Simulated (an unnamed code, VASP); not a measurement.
## Ta2C in VASP and in the unnamed code

INCAR

```
SYSTEM = Ta2C
PREC = Accurate ; ENCUT = 600
EDIFF = 1E-6 ; ISMEAR = 0
SIGMA = 0.15 ; LREAL = .FALSE.
LASPH = .TRUE. ; NELM = 120
ALGO = Normal ; ISIF = 2
LWAVE = .FALSE. ; LCHARG = .FALSE.
GGA = PS ; NBANDS = 20
GGA_COMPAT = .FALSE.
```

The input KPOINTS:

```
Automatic mesh
0
G
  18 18 10
  0 0 0
```

POSCAR

```
Ta2C
1.0
    3.0953007044      0.0000000000      0.0000000000
   -1.5476503522      2.6806090424      0.0000000000
    0.0000000000      0.0000000000      4.9210802796
Ta C
2 1
Direct
    0.3333333333      0.6666666667      0.2528761934
    0.6666666667      0.3333333333      0.7471238066
    0.0000000000      0.0000000000     -0.0609622243
```

Input for the unnamed code:

```yaml
crystal:
  lattice:
    - [3.0953007044, 0.0, 0.0]
    - [-1.5476503522, 2.6806090424, 0.0]
    - [0.0, 0.0, 4.9210802796]
  atoms:
    - { symbol: Ta, position: [0.3333333333, 0.6666666667, 0.2528761934] }
    - { symbol: Ta, position: [0.6666666667, 0.3333333333, 0.7471238066] }
    - { symbol: C, position: [0.0, 0.0, -0.0609622243] }
basis:
  ecutwfc: 420
kpoints:
  mp_grid: { grid: [18, 18, 10] }
hamiltonian:
  xc: pbesol
scf:
  occupations: { method: gaussian, width: 0.15 }
output:
  forces: true
  stress: true
  eigenvalues: true
```

Alike in both runs: task single point; functional PBEsol; k mesh 18 × 18 × 10; occupations gaussian, width 0.15 eV; no spin polarisation.

```csv
,VASP,unnamed code
version,VASP 6.6.1,unnamed code
potentials or method,"VASP PAW PBE potentials, release 64 (Ta_pv, C)","scalar-relativistic, plane waves, PAW"
plane-wave cutoff (eV),600,420
valence electrons in the cell,26,30
```

```csv
,VASP,unnamed code,unnamed code less VASP
gap on the k mesh at the Fermi level (eV),none,none,-
pressure (GPa),8.0,7.4,-0.59
"traceless stress, the component that is largest in VASP (GPa)",-1.95,-1.83,+0.118
rms of the force components (eV/Å),2.145,2.125,-0.0199
```

VASP's potentials were made for PBE, not for PBEsol. Atom by atom the forces differ by 0.029 eV/Å (rms over components). A gap of «none» marks a metal or a gap that the smearing closes. VASP's potentials hold 26 valence electrons a cell and the unnamed code's 30, so a difference there can come from the potentials and not from the codes.

Neither program's run includes spin-orbit coupling.

Run times:

- unnamed code: 2.8 s of wall time on 2 threads of an AMD EPYC 9R45 (Zen 5), started by `dft run input.yaml --threads 2 --pin off --max-ram 5120MiB --backend cpu --events-out ev --progress --plain --runs-dir out`.

Each run was timed once on a shared host, so it is rough. A run may also have computed things that aren't shown. The unnamed code was a development build. These times show the scale of the cost.
